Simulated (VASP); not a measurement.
# Ca3Mg5S8 (P1) in VASP: single point with PBEsol+D4

Aim: the single point of Ca3Mg5S8 with PBEsol+D4.

Program: VASP 6.6.1. These are calculated values, not measurements. Logs are shortened: lines on timing, memory, paths and dates and some standing lists are left out, and cuts for length are marked.

## (1) The cell of the first run

The typed cell holds 16 atoms: a = 10.671 Å, b = 5.335 Å, c = 5.335 Å, α = 90.00°, β = 90.00°, γ = 90.00°.

## (2) Single point, PBEsol+D4

Input file INCAR:

```
PREC = Accurate ; ENCUT = 600
EDIFF = 1E-6 ; ISMEAR = -1
SIGMA = 0.05 ; LREAL = False
LASPH = True ; NELM = 120
ALGO = Normal ; ISIF = 2
LWAVE = False ; LCHARG = True
GGA = PS ; IVDW = 13
LELF = True ; LVHAR = True
ISYM = 0 ; NBANDS = 58
GGA_COMPAT = False
```

Input file KPOINTS:

```
Automatic mesh
0
Gamma
  1 1 1
  0.25 0.25 0.25
```

Input file POSCAR:

```
Ca3Mg5S8
1.0
   10.6708030000      0.0000000000      0.0000000000
    0.0000000000      5.3354020000      0.0000000000
    0.0000000000      0.0000000000      5.3354020000
S Mg Ca
8 5 3
Direct
    0.2535490000      0.9987020000      0.0011900000
    0.7508710000      0.0038720000      0.0040790000
    0.9983010000      0.5050220000      0.9981590000
    0.4984430000      0.4969130000      0.9952800000
    0.9999160000      0.9982310000      0.5019510000
    0.4997340000      0.9928560000      0.4996790000
    0.2508730000      0.4982010000      0.4964940000
    0.7496140000      0.4978220000      0.4957150000
    0.9980420000      0.0092920000      0.0004420000
    0.5025360000      0.0000430000      0.9953740000
    0.2515380000      0.4988490000      0.0023040000
    0.7518840000      0.0041510000      0.5008940000
    0.5012780000      0.4987220000      0.5016980000
    0.7503890000      0.5063090000      0.0029550000
    0.2517550000      0.0009030000      0.4987290000
    0.0005240000      0.5014700000      0.4974950000
```

Potentials or basis: VASP PAW PBE potentials, release 64 (S, Mg, Ca_sv).

On the command line:

```bash
$ cat potpaw_PBE.64/S/POTCAR potpaw_PBE.64/Mg/POTCAR potpaw_PBE.64/Ca_sv/POTCAR > POTCAR
$ mpirun -np 1 vasp_std > vasp.out
```

OUTCAR:

```text
PREC = Accurate
   ENCUT = 600
   EDIFF = 1E-6
   ISMEAR = -1
   LREAL = False
   LASPH = True
   NELM = 120
   ISIF = 2
   GGA = PS
   IVDW = 13
   ISYM = 0

 ion  position               nearest neighbor table
   1  0.254  0.999  0.001-  15 2.65  10 2.66  11 2.67  11 2.67  15 2.68   9 2.73
   2  0.751  0.004  0.004-   9 2.64  10 2.65  12 2.65  14 2.65  14 2.68  12 2.68
   3  0.998  0.505  0.998-   9 2.64  14 2.65  16 2.66  16 2.67   9 2.69  11 2.70
   4  0.498  0.497  0.995-  13 2.63  11 2.63  10 2.65  10 2.68  14 2.69  13 2.70
   5  1.000  0.998  0.502-  12 2.65  16 2.65   9 2.66   9 2.68  16 2.69  15 2.69
   6  0.500  0.993  0.500-  13 2.64  10 2.65  15 2.65  10 2.69  12 2.69  13 2.70
[... 8 lines left out ...]
  15  0.252  0.001  0.499-   6 2.65   7 2.65   1 2.65   1 2.68   7 2.68   5 2.69
  16  0.001  0.501  0.497-   5 2.65   3 2.66   3 2.67   7 2.67   8 2.68   5 2.69

IMPORTANT INFORMATION: All symmetrisations will be switched off!
NOSYMM: (Re-)initialisation of all symmetry stuff for point group C_1.

----------------------------------------------------------------------------------------

                                     Primitive cell

  volume of cell :     303.7606

  direct lattice vectors                    reciprocal lattice vectors
    10.670803000  0.000000000  0.000000000     0.093713660  0.000000000  0.000000000
     0.000000000  5.335402000  0.000000000     0.000000000  0.187427302  0.000000000
     0.000000000  0.000000000  5.335402000     0.000000000  0.000000000  0.187427302

  length of vectors
    10.670803000  5.335402000  5.335402000     0.093713660  0.187427302  0.187427302

  position of ions in fractional coordinates (direct lattice)
     0.253549000  0.998702000  0.001190000
     0.750871000  0.003872000  0.004079000
     0.998301000  0.505022000  0.998159000
     0.498443000  0.496913000  0.995280000
     0.999916000  0.998231000  0.501951000
     0.499734000  0.992856000  0.499679000
[... 8 lines left out ...]
     0.251755000  0.000903000  0.498729000
     0.000524000  0.501470000  0.497495000

  ion indices of the primitive-cell ions
   primitive index   ion index
                 1           1
                 2           2
                 3           3
                 4           4
                 5           5
                 6           6
[... 8 lines left out ...]
                15          15
                16          16

----------------------------------------------------------------------------------------

 KPOINTS: Automatic mesh

Automatic generation of k-mesh.
 Grid dimensions read from file:
 generate k-points for:    1    1    1

 Generating k-lattice:

  Cartesian coordinates                     Fractional coordinates (reciprocal lattice)
     0.093713660  0.000000000  0.000000000     1.000000000  0.000000000  0.000000000
     0.000000000  0.187427302  0.000000000     0.000000000  1.000000000  0.000000000
     0.000000000  0.000000000  0.187427302     0.000000000  0.000000000  1.000000000

  Length of vectors
     0.093713660  0.187427302  0.187427302

  Shift w.r.t. Gamma in fractional coordinates (k-lattice)
     0.250000000  0.250000000  0.250000000

 Subroutine IBZKPT returns following result:
 ===========================================

 Found      4 irreducible k-points:

 Following reciprocal coordinates:
            Coordinates               Weight
  0.250000  0.250000  0.250000      2.000000
  0.250000 -0.250000  0.250000      2.000000
  0.250000 -0.250000 -0.250000      2.000000
  0.250000  0.250000 -0.250000      2.000000
   k-points           NKPTS =      4   k-points in BZ     NKDIM =      4   number of bands    NBANDS=     58
   number of dos      NEDOS =    301   number of ions     NIONS =     16
   total plane-waves  NPLWV = 207360
   dimension x,y,z NGX =    90 NGY =   48 NGZ =   48
   dimension x,y,z NGXF=   180 NGYF=   96 NGZF=   96
   ions per type =               8   5   3
   NGX,Y,Z   is equivalent  to a cutoff of  14.02, 14.96, 14.96 a.u.
   NGXF,Y,Z  is equivalent  to a cutoff of  28.04, 29.91, 29.91 a.u.
 SYSTEM =  unknown system
   PREC   = accura    normal or accurate (medium, high low for compatibility)
   ISTART =      0    job   : 0-new  1-cont  2-samecut
   ICHARG =      2    charge: 1-file 2-atom 10-const
   ISPIN  =      1    spin polarized calculation?
   LNONCOLLINEAR =      F non collinear calculations
   LSORBIT =      F    spin-orbit coupling
   LASPH  =      T    aspherical Exc in radial PAW
   ENCUT  =  600.0 eV  44.10 Ry    6.64 a.u.  21.31 10.66 10.66*2*pi/ulx,y,z
   NELM   =    120;   NELMIN=  2; NELMDL= -5     # of ELM steps
   EDIFF  = 0.1E-05   stopping-criterion for ELM
   LREAL  =      F    real-space projection
   EDIFFG = 0.1E-04   stopping-criterion for IOM
   NSW    =      0    number of steps for IOM
   IBRION =     -1    ionic relax: 0-MD 1-quasi-New 2-CG
   NFREE  =      0    steps in history (QN), initial steepest desc. (CG)
   ISIF   =      2    stress and relaxation
   ISYM   =      0    0-nonsym 1-usesym 2-fastsym
   POTIM  = 0.5000    time-step for ionic-motion
   TEBEG  =    0.0;   TEEND  =   0.0 temperature during run
   PSTRESS=    0.0 pullay stress
   NELECT =      88.0000    total number of electrons
   NUPDOWN=      -1.0000    fix difference up-down
   EMIN   =  10.00;   EMAX   =-10.00  energy-range for DOS
   EFERMI =   0.00;   METHOD = LEGACY
   ISMEAR =    -1;   SIGMA  =   0.05  broadening in eV -4-tet -1-fermi 0-gaus
   EFERMI_NEDOS =   21; number of points for ismear=-14 and -15
   IALGO  =     38    algorithm
   IMIX   =      4    mixing-type and parameters
     AMIX     =   0.40;   BMIX     =  1.00
     AMIX_MAG =   1.60;   BMIX_MAG =  1.00
  volume/ion in A,a.u.               =      18.99       128.12
  Fermi-wavevector in a.u.,A,eV,Ry     =   1.083241  2.047029 15.965239  1.173412
  Thomas-Fermi vector in A             =   2.219303
   LORBIT       =      0    0 simple, 1 ext, 2 COOP (PROOUT), +10 PAW based schemes
   GGA     = PS    functional components
   LHFCALC =     F    Hartree Fock is set to
   AEXX    =    0.0000 exact exchange contribution
   IVDW    =    13    specifies the selected vdW correction
   LEPSILON=     F    determine dielectric tensor
   LRPA    =     F    only Hartree local field effects (RPA)
 non-spin polarized calculation
  energy-cutoff  :      600.00
  volume of cell :      303.76
 maximum number of plane-waves:     10136
 NGX is ok and might be reduce to    90

 number of electron      87.9999998 magnetization

 Free energy of the ion-electron system (eV)
  ---------------------------------------------------
  ext. energy  EPLUGINS =         0.00000000
  ---------------------------------------------------
  free energy    TOTEN  =       -77.10352844 eV

  energy without entropy =      -77.10352844  energy(sigma->0) =      -77.10352844

 E-fermi :   4.2882     XC(G=0):  -9.8488

 val. band max:        3.0888915678   @ k =   0.2500   0.2500  -0.2500
 cond. band min:       7.0557631249   @ k =   0.2500  -0.2500   0.2500
 fundamental gap:      3.9668715571
 Fermi energy:         4.2881662030

 k-point     1 :       0.2500    0.2500    0.2500
  band No.  band energies     occupation
      1     -34.7924      2.00000
      2     -34.7787      2.00000
      3     -34.7278      2.00000
      4     -16.1116      2.00000
      5     -16.0955      2.00000
      6     -16.0760      2.00000
[... 48 lines left out ...]
     55       9.0130      0.00000
     56       9.3626      0.00000

 k-point     2 :       0.2500   -0.2500    0.2500
  band No.  band energies     occupation
      1     -34.7924      2.00000
      2     -34.7787      2.00000
      3     -34.7278      2.00000
      4     -16.1116      2.00000
      5     -16.0955      2.00000
      6     -16.0760      2.00000
[... 48 lines left out ...]
     55       9.0143      0.00000
     56       9.3620      0.00000

 k-point     3 :       0.2500   -0.2500   -0.2500
  band No.  band energies     occupation
      1     -34.7924      2.00000
      2     -34.7787      2.00000
      3     -34.7278      2.00000
      4     -16.1116      2.00000
      5     -16.0955      2.00000
      6     -16.0760      2.00000
[... 48 lines left out ...]
     55       9.0181      0.00000
     56       9.3464      0.00000

 k-point     4 :       0.2500    0.2500   -0.2500
  band No.  band energies     occupation
      1     -34.7924      2.00000
      2     -34.7787      2.00000
      3     -34.7278      2.00000
      4     -16.1116      2.00000
      5     -16.0955      2.00000
      6     -16.0760      2.00000
[... 48 lines left out ...]
     55       9.0200      0.00000
     56       9.3478      0.00000
 [bands above 56 left out]

------------------------ aborting loop because EDIFF is reached ----------------------------------------

  DFT-D4 for vdW energy calculation

  Edisp (eV):   -2.40409

  FORCE on cell =-STRESS in cart. coord.  units (eV):
  Direction    XX          YY          ZZ          XY          YZ          ZX
  --------------------------------------------------------------------------------------
  -------------------------------------------------------------------------------------
  Total      -0.23333     1.03117     1.04976    -0.00705    -0.00601     0.04206
  in kB      -1.23069     5.43890     5.53695    -0.03720    -0.03171     0.22183
  external pressure =        3.25 kB  Pullay stress =        0.00 kB

 VOLUME and BASIS-vectors are now :
 -----------------------------------------------------------------------------
  energy-cutoff  :      600.00
  volume of cell :      303.76
      direct lattice vectors                 reciprocal lattice vectors
    10.670803000  0.000000000  0.000000000     0.093713660  0.000000000  0.000000000
     0.000000000  5.335402000  0.000000000     0.000000000  0.187427302  0.000000000
     0.000000000  0.000000000  5.335402000     0.000000000  0.000000000  0.187427302

 POSITION                                       TOTAL-FORCE (eV/Angst)
 -----------------------------------------------------------------------------------
      2.70557      5.32848      0.00635        -0.193983      0.028468     -0.120965
      8.01240      0.02066      0.02176         0.000650      0.043613     -0.097209
     10.65267      2.69450      5.32558         0.982283     -0.055228     -0.008042
      5.31879      2.65123      5.31022        -0.700290      0.032112      0.077098
     10.66991      5.32596      2.67811        -0.766757      0.176391     -0.032456
      5.33256      5.29729      2.66599         1.092004      0.116593     -0.026010
[... 8 lines left out ...]
      2.68643      0.00482      2.66092        -0.033189     -0.106232      0.094108
      0.00559      2.67554      2.65434         0.002774     -0.098803      0.059525
 -----------------------------------------------------------------------------------
    total drift:                                0.000086     -0.000157      0.000050

  FREE ENERGIE OF THE ION-ELECTRON SYSTEM (eV)
  ---------------------------------------------------
  free  energy   TOTEN  =       -79.5076214311 eV

  energy  without entropy=      -79.5076214309  energy(sigma->0) =      -79.50762143
```

Run time: 3 min. Hardware: 1 thread of Intel Xeon 8481C, shared host; peak memory 0.49 GiB.

What came out:

```yaml
Free_energy: -79.5076 eV
Pressure: 0.3 GPa
Largest_force: 1.099 eV/Å
Band_gap_on_the_k_mesh: 3.97 eV
Dispersion_energy_per_atom: -0.150 eV
```

Forces in eV/Å, atoms in the order of the input:
```
S   -0.194  0.028 -0.121
S    0.001  0.044 -0.097
S    0.982 -0.055 -0.008
S   -0.700  0.032  0.077
S   -0.767  0.176 -0.032
S    1.092  0.117 -0.026
S    0.764  0.083  0.066
S   -0.766  0.063  0.328
Mg   0.120 -0.079 -0.003
Mg  -0.082 -0.016  0.051
Mg   0.015  0.017 -0.057
Mg  -0.123 -0.055  0.012
Mg  -0.051 -0.034 -0.061
Ca  -0.262 -0.115 -0.282
Ca  -0.033 -0.106  0.094
Ca   0.003 -0.099  0.060
```

Caveat: the k points lie up to 0.59 Å⁻¹ apart; the PAW data sets were made with another functional, which shifts forces and pressure a little; a shifted mesh leaves out Γ, where band edges can lie. A k mesh can miss the band edges.
